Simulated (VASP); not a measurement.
Here is a VASP 6.6.1 calculation.

File INCAR:

```
PREC     = Accurate       # precision mode
ENCUT    = 520            # plane-wave cutoff, eV
EDIFF    = 1E-6           # SCF threshold, eV
ISMEAR   = -1             # smearing method
SIGMA    = 0.02           # smearing width, eV
LREAL    = Auto         
LASPH    = True           # aspherical terms in the spheres
NELM     = 100            # most SCF steps
ALGO     = Normal         # electronic algorithm
ISIF     = 2              # what is computed and relaxed
LWAVE    = False          # write WAVECAR
LCHARG   = True           # write CHGCAR
GGA      = PE             # functional
IVDW     = 12             # dispersion correction
LELF     = True           # ELF
LVHAR    = True         
NBANDS   = 48             # bands
```

File KPOINTS:

```
regular mesh
0
Gamma
  2 2 2
```

Contents of POSCAR:

```
Si
1.0
    0.0000000000      5.4300000000      5.4300000000
    5.4300000000      0.0000000000      5.4300000000
    5.4300000000      5.4300000000      0.0000000000
Si
17
Direct
   -0.0763996317      0.0913904236      0.0631215470
    0.0940607735     -0.0811510129      0.3238213628
   -0.0974493554     -0.0280018416      0.6848526703
    0.1356353591      0.0929097606      0.6836464088
    0.0737569061      0.5788397790     -0.0900368324
    0.2072836096      0.6959208103      0.0628084715
    0.0636924494      0.4512246777      0.3885911602
    0.1331583794      0.5898987109      0.5714825046
    0.3868139963      0.0473480663      0.0790055249
    0.5551933702      0.1482872928      0.1689871087
    0.4873020258     -0.0490147330      0.5268416206
    0.5214088398      0.1210220994      0.6816114180
    0.5654696133      0.4886556169     -0.0524309392
    0.6617034991      0.7251473297     -0.0033057090
    0.5147882136      0.5220626151      0.4243462247
    0.6748250460      0.6070718232      0.5503683241
    0.9069613260      0.3213075506      0.2502762431
```

Potentials or basis: VASP PAW PBE potentials, release 64 (Si).

The run is started by

```bash
$ cat potpaw_PBE.64/Si/POTCAR > POTCAR
$ mpirun -np 1 vasp_std > vasp.out
```

Task: Estimate the largest force.

Result: 1.914 eV/Å.

Task: Predict the pressure.

Result: -3.8 GPa.

Stress tensor (GPa, compression positive):
```
-4.93 -1.27  1.93
-1.27 -2.52 -0.38
 1.93 -0.38 -3.86
```

Caveat: the k points lie up to 0.50 Å⁻¹ apart.

Cost: the PBE+D3(BJ) single point behind this (17 atoms in its input) took 4.3 min (wall time) on one MPI rank of Intel Xeon Platinum 8259CL (Skylake/Cascade Lake). The host was shared with other jobs, which can slow a run.
